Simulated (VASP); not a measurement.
# Te16Mo7 (a cell with a defect) in VASP: single point with PBE

Aim: the single point of Te16Mo7 (a cell with a defect) with PBE.

Everything below comes from runs of VASP 6.6.1. Logs are shortened: lines on timing, memory, paths and dates and some standing lists are left out, and cuts for length are marked.

## 1. The cell of the first run

The cell holds a defect, 23 atoms: a = 6.971 Å, b = 6.971 Å, c = 13.844 Å, α = 90.00°, β = 90.00°, γ = 60.00°.

## 2. Single point, PBE

The input, INCAR:

```
PREC     = Accurate       # precision mode
ENCUT    = 400            # plane-wave cutoff, eV
EDIFF    = 1E-6           # SCF threshold, eV
ISMEAR   = -1             # smearing method
SIGMA    = 0.05           # smearing width, eV
LREAL    = False          # projectors in reciprocal space
LASPH    = True           # aspherical terms in the spheres
NELM     = 120            # most SCF steps
ALGO     = Normal         # electronic algorithm
ISIF     = 2              # what is computed and relaxed
LWAVE    = False          # write WAVECAR
LCHARG   = True           # write CHGCAR
GGA      = PE             # functional
LELF     = True           # ELF
LVHAR    = True         
NBANDS   = 114            # bands
GGA_COMPAT= False
```

The input, KPOINTS:

```
Automatic mesh
0
Gamma
  2 2 1
```

The input, POSCAR:

```
Te16Mo7
1.0
    3.4856315000      6.0372908600      0.0000000000
   -3.4856315000      6.0372908600      0.0000000000
    0.0000000000      0.0000000000     13.8442460000
Mo Te
7 16
Direct
    0.1760073510      0.1497925890      0.2493248820
    0.3349340599      0.3325353554      0.7496669736
    0.1760356942      0.6743293319      0.2493126747
    0.3339300662      0.8330508137      0.7497407226
    0.6516637502      0.6741239558      0.2493279157
    0.8333333392      0.3324923868      0.7496564277
    0.8333755161      0.8341151239      0.7496721020
    0.1672256462      0.1663302561      0.6180779365
    0.3421644225      0.3290144380      0.1227690551
    0.1671305020      0.1664976181      0.8812751521
    0.3408743129      0.3296777765      0.3764314070
    0.1672652882      0.6664422666      0.6181056014
    0.3346350452      0.8327700316      0.1118463223
    0.1671814947      0.6663501533      0.8812782581
    0.3346634749      0.8327709197      0.3867843724
    0.6671735664      0.1663724920      0.6175809791
    0.8307692212      0.3288429562      0.1227483245
    0.6671842353      0.1663883250      0.8817195245
    0.8312103919      0.3292433882      0.3764128433
    0.6672250734      0.6663767336      0.6180868933
    0.8308563699      0.8402968400      0.1226714694
    0.6674000072      0.6662799806      0.8812838922
    0.8313508755      0.8393479916      0.3764066313
```

Potentials or basis: VASP PAW PBE potentials, release 64 (Mo_sv, Te).

On the command line:

```bash
cat potpaw_PBE.64/Mo_sv/POTCAR potpaw_PBE.64/Te/POTCAR > POTCAR
mpirun -np 1 vasp_std > vasp.out
```

OUTCAR:

```text
PREC = Accurate
   ENCUT = 400
   EDIFF = 1E-6
   ISMEAR = -1
   LREAL = False
   LASPH = True
   NELM = 120
   ISIF = 2
   GGA = PE

 ion  position               nearest neighbor table
   1  0.176  0.150  0.249-  15 2.70  13 2.70  17 2.72   9 2.72  19 2.73  11 2.73   3 3.31   5 3.32

   2  0.335  0.333  0.750-  18 2.71  16 2.71  12 2.72  14 2.72  10 2.72   8 2.72   6 3.47   7 3.47
                             4 3.49   4 3.49
   3  0.176  0.674  0.249-  13 2.70  15 2.70   9 2.72  21 2.72  23 2.73  11 2.73   1 3.31   5 3.32

   4  0.334  0.833  0.750-  10 2.71  14 2.71  12 2.71  22 2.71  20 2.71   8 2.71   7 3.49   6 3.49
                             2 3.49   2 3.49   6 3.49   7 3.49
   5  0.652  0.674  0.249-  15 2.70  13 2.70  17 2.72  21 2.72  19 2.73  23 2.73   3 3.32   1 3.32

   6  0.833  0.332  0.750-  18 2.71  16 2.71  20 2.72  10 2.72  22 2.72   8 2.72   7 3.47   2 3.47
                             4 3.49   4 3.49
   7  0.833  0.834  0.750-  18 2.71  16 2.71  14 2.72  12 2.72  22 2.72  20 2.72   6 3.47   2 3.47
                             4 3.49   4 3.49
   8  0.167  0.166  0.618-   4 2.71   6 2.72   2 2.72  12 3.48  16 3.49  20 3.49  20 3.49  16 3.49
                            12 3.49  10 3.64
   9  0.342  0.329  0.123-   3 2.72   1 2.72  17 3.41  21 3.41  13 3.49  13 3.49  11 3.51  21 3.56
                            17 3.57
  10  0.167  0.166  0.881-   4 2.71   6 2.72   2 2.72  22 3.48  14 3.48  18 3.49  18 3.49  14 3.49
                            22 3.49   8 3.64
  11  0.341  0.330  0.376-   3 2.73   1 2.73  19 3.42  23 3.42  15 3.49  15 3.49   9 3.51  23 3.55
                            19 3.55
  12  0.167  0.666  0.618-   4 2.71   7 2.72   2 2.72   8 3.48  20 3.49  16 3.49  16 3.49  20 3.49
                             8 3.49  14 3.64
  13  0.335  0.833  0.112-   3 2.70   1 2.70   5 2.70  17 3.49  21 3.49   9 3.49  21 3.49   9 3.49
[... 7 lines left out ...]
  17  0.831  0.329  0.123-   1 2.72   5 2.72  21 3.41   9 3.41  13 3.49  13 3.49  19 3.51   9 3.57
                            21 3.57
  18  0.667  0.166  0.882-   2 2.71   7 2.71   6 2.71  14 3.49  10 3.49  22 3.49  22 3.49  10 3.49
                            14 3.49  16 3.66
  19  0.831  0.329  0.376-   1 2.73   5 2.73  23 3.41  11 3.42  15 3.49  15 3.49  17 3.51  11 3.55
                            23 3.56
  20  0.667  0.666  0.618-   4 2.71   6 2.72   7 2.72  12 3.49  16 3.49   8 3.49   8 3.49  16 3.49
                            12 3.49  22 3.64
  21  0.831  0.840  0.123-   3 2.72   5 2.72  17 3.41   9 3.41  13 3.49  13 3.49  23 3.51   9 3.56
                            17 3.57
  22  0.667  0.666  0.881-   4 2.71   7 2.72   6 2.72  10 3.48  14 3.48  18 3.49  18 3.49  14 3.49
                            10 3.49  20 3.64
  23  0.831  0.839  0.376-   3 2.73   5 2.73  19 3.41  11 3.42  15 3.49  15 3.49  21 3.51  11 3.55
                            19 3.56

  LATTYP: Found a hexagonal cell.
 ALAT       =     6.9712630048
 C/A-ratio  =     1.9859021228

  Lattice vectors:

 A1 = (   3.4856315000,  -6.0372908600,   0.0000000000)
 A2 = (   3.4856315000,   6.0372908600,   0.0000000000)
 A3 = (   0.0000000000,   0.0000000000,  13.8442460000)

Analysis of symmetry for initial positions (statically):
=====================================================================
 Subroutine PRICEL returns:
 Original cell was already a primitive cell.

 Routine SETGRP: Setting up the symmetry group for a
 hexagonal supercell.

 Subroutine GETGRP returns: Found  1 space group operations
 (whereof  1 operations were pure point group operations)
 out of a pool of 24 trial point group operations.

The static configuration has the point symmetry C_1 .

Analysis of symmetry for dynamics (positions and initial velocities):
=====================================================================
 Subroutine PRICEL returns:
 Original cell was already a primitive cell.

 Routine SETGRP: Setting up the symmetry group for a
 hexagonal supercell.

 Subroutine GETGRP returns: Found  1 space group operations
 (whereof  1 operations were pure point group operations)
 out of a pool of 24 trial point group operations.

The dynamic configuration has the point symmetry C_1 .

 Subroutine INISYM returns: Found  1 space group operations
 (whereof  1 operations are pure point group operations),
 and found     1 'primitive' translations

----------------------------------------------------------------------------------------

[... 60 lines left out ...]
                22          22
                23          23

----------------------------------------------------------------------------------------

 KPOINTS: Automatic mesh

Automatic generation of k-mesh.
 Grid dimensions read from file:
 generate k-points for:    2    2    1

 Generating k-lattice:

  Cartesian coordinates                     Fractional coordinates (reciprocal lattice)
     0.071723015  0.041409302  0.000000000     0.500000000  0.000000000  0.000000000
    -0.071723015  0.041409302  0.000000000     0.000000000  0.500000000  0.000000000
     0.000000000  0.000000000  0.072232175     0.000000000  0.000000000  1.000000000

  Length of vectors
     0.082818604  0.082818604  0.072232175

  Shift w.r.t. Gamma in fractional coordinates (k-lattice)
     0.000000000  0.000000000  0.000000000

 Subroutine IBZKPT returns following result:
 ===========================================

 Found      4 irreducible k-points:

 Following reciprocal coordinates:
            Coordinates               Weight
  0.000000  0.000000  0.000000      1.000000
  0.500000  0.000000  0.000000      1.000000
  0.500000  0.500000  0.000000      1.000000
  0.000000  0.500000  0.000000      1.000000
   k-points           NKPTS =      4   k-points in BZ     NKDIM =      4   number of bands    NBANDS=    114
   number of dos      NEDOS =    301   number of ions     NIONS =     23
   total plane-waves  NPLWV = 207360
   dimension x,y,z NGX =    48 NGY =   48 NGZ =   90
   dimension x,y,z NGXF=    96 NGYF=   96 NGZF=  180
   ions per type =               7  16
   NGX,Y,Z   is equivalent  to a cutoff of  11.45, 11.45, 10.81 a.u.
   NGXF,Y,Z  is equivalent  to a cutoff of  22.89, 22.89, 21.61 a.u.
 SYSTEM =  unknown system
   PREC   = accura    normal or accurate (medium, high low for compatibility)
   ISTART =      0    job   : 0-new  1-cont  2-samecut
   ICHARG =      2    charge: 1-file 2-atom 10-const
   ISPIN  =      1    spin polarized calculation?
   LNONCOLLINEAR =      F non collinear calculations
   LSORBIT =      F    spin-orbit coupling
   LASPH  =      T    aspherical Exc in radial PAW
   ENCUT  =  400.0 eV  29.40 Ry    5.42 a.u.  11.37 11.37 22.58*2*pi/ulx,y,z
   NELM   =    120;   NELMIN=  2; NELMDL= -5     # of ELM steps
   EDIFF  = 0.1E-05   stopping-criterion for ELM
   LREAL  =      F    real-space projection
   EDIFFG = 0.1E-04   stopping-criterion for IOM
   NSW    =      0    number of steps for IOM
   IBRION =     -1    ionic relax: 0-MD 1-quasi-New 2-CG
   NFREE  =      0    steps in history (QN), initial steepest desc. (CG)
   ISIF   =      2    stress and relaxation
   ISYM   =      2    0-nonsym 1-usesym 2-fastsym
   POTIM  = 0.5000    time-step for ionic-motion
   TEBEG  =    0.0;   TEEND  =   0.0 temperature during run
   PSTRESS=    0.0 pullay stress
   NELECT =     194.0000    total number of electrons
   NUPDOWN=      -1.0000    fix difference up-down
   EMIN   =  10.00;   EMAX   =-10.00  energy-range for DOS
   EFERMI =   0.00;   METHOD = LEGACY
   ISMEAR =    -1;   SIGMA  =   0.05  broadening in eV -4-tet -1-fermi 0-gaus
   EFERMI_NEDOS =   21; number of points for ismear=-14 and -15
   IALGO  =     38    algorithm
   IMIX   =      4    mixing-type and parameters
     AMIX     =   0.40;   BMIX     =  1.00
     AMIX_MAG =   1.60;   BMIX_MAG =  1.00
  volume/ion in A,a.u.               =      25.33       170.96
  Fermi-wavevector in a.u.,A,eV,Ry     =   1.134665  2.144207 17.517030  1.287465
  Thomas-Fermi vector in A             =   2.271369
   LORBIT       =      0    0 simple, 1 ext, 2 COOP (PROOUT), +10 PAW based schemes
   GGA     = PE    functional components
   LHFCALC =     F    Hartree Fock is set to
   AEXX    =    0.0000 exact exchange contribution
   IVDW    =     0    specifies the selected vdW correction
   LEPSILON=     F    determine dielectric tensor
   LRPA    =     F    only Hartree local field effects (RPA)
 non-spin polarized calculation
  energy-cutoff  :      400.00
  volume of cell :      582.67
 maximum number of plane-waves:     10593
 NGX is ok and might be reduce to    48

 number of electron     194.0000029 magnetization

 Free energy of the ion-electron system (eV)
  ---------------------------------------------------
  ext. energy  EPLUGINS =         0.00000000
  ---------------------------------------------------
  free energy    TOTEN  =      -130.35069107 eV

  energy without entropy =     -130.31548551  energy(sigma->0) =     -130.33308829

 E-fermi :   8.3239     XC(G=0): -10.4003

 val. band max:        8.2138110334   @ k =   0.0000   0.0000   0.0000
 cond. band min:       8.4578070463   @ k =   0.5000   0.0000   0.0000
 fundamental gap:      0.2439960129
 Fermi energy:         8.3239296317

 k-point     1 :       0.0000    0.0000    0.0000
  band No.  band energies     occupation
      1     -52.7152      2.00000
      2     -52.7052      2.00000
      3     -52.7043      2.00000
      4     -52.6850      2.00000
      5     -52.6760      2.00000
      6     -52.6757      2.00000
[... 437 lines left out ...]
    108       9.7578      0.00000
    109       9.7920      0.00000
 [bands above 109 left out]

------------------------ aborting loop because EDIFF is reached ----------------------------------------

  FORCE on cell =-STRESS in cart. coord.  units (eV):
  Direction    XX          YY          ZZ          XY          YZ          ZX
  --------------------------------------------------------------------------------------
  -------------------------------------------------------------------------------------
  Total        8.8606707      8.8363835     11.8274824      0.0042312      0.0000100     -0.0064098
  in kB       24.3643206     24.2975375     32.5222076      0.0116347      0.0000276     -0.0176251
  external PRESSURE =      27.0613553 kB  Pullay stress =       0.0000000 kB

 VOLUME and BASIS-vectors are now :
 -----------------------------------------------------------------------------
  energy-cutoff  :      400.00
  volume of cell :      582.67
      direct lattice vectors                 reciprocal lattice vectors
     3.485631500  6.037290860  0.000000000     0.143446030  0.082818604  0.000000000
    -3.485631500  6.037290860  0.000000000    -0.143446030  0.082818604  0.000000000
     0.000000000  0.000000000 13.844246000     0.000000000  0.000000000  0.072232175

 POSITION                                       TOTAL-FORCE (eV/Angst)
 -----------------------------------------------------------------------------------
      0.09138      1.96695      3.45172         0.003320     -0.000942      0.004933
      0.00836      4.02971     10.37857        -0.003251     -0.003870     -0.000933
     -1.73687      5.13390      3.45155         0.000531      0.003733      0.003747
     -1.73975      7.04540     10.37959         0.000794      0.001161     -0.000319
     -0.07829      8.00417      3.45176        -0.004123      0.003678      0.002804
      1.74575      7.03843     10.37843         0.000903      0.005525      0.000144
[... 15 lines left out ...]
      0.00390      8.05181     12.20071        -0.000226      0.000327      0.016033
     -0.02787     10.08650      5.21107        -0.005326     -0.001574      0.003138
 -----------------------------------------------------------------------------------
    total drift:                               -0.000214     -0.000288      0.000270

  FREE ENERGIE OF THE ION-ELECTRON SYSTEM (eV)
  ---------------------------------------------------
  free  energy   TOTEN  =      -130.3506910749 eV

  energy  without entropy=     -130.3154855111  energy(sigma->0) =     -130.33308829
```

It took 5.6 min on 1 thread of AMD EPYC 7R43 (Zen 3), shared host; peak memory 0.46 GiB.

What came out:

```yaml
Free_energy: -130.3507 eV
Pressure: 2.7 GPa
Largest_force: 0.020 eV/Å
Band_gap_on_the_k_mesh: 0.24 eV
```

Forces in eV/Å, atoms in the order of the input:
```
Mo   0.003 -0.001  0.005
Mo  -0.003 -0.004 -0.001
Mo   0.001  0.004  0.004
Mo   0.001  0.001  0.000
Mo  -0.004  0.004  0.003
Mo   0.001  0.006  0.000
Mo   0.003 -0.003 -0.001
Te   0.000  0.002 -0.016
Te   0.003  0.000 -0.009
Te   0.000  0.002  0.018
Te   0.005  0.002  0.004
Te   0.000 -0.002 -0.019
Te   0.000  0.000 -0.020
Te   0.001 -0.001  0.018
Te   0.000 -0.003  0.020
Te   0.001  0.001 -0.011
Te  -0.002 -0.004 -0.009
Te   0.001  0.001  0.010
Te  -0.004 -0.003  0.003
Te   0.000  0.001 -0.017
Te  -0.003 -0.002 -0.002
Te   0.000  0.000  0.016
Te  -0.005 -0.002  0.003
```

Stress tensor (GPa, compression positive):
```
2.44 0.00 0.00
0.00 2.43 0.00
0.00 0.00 3.25
```

Caveat: the k points lie up to 0.52 Å⁻¹ apart; spin-orbit coupling is left out, which moves the levels of the heavy elements.
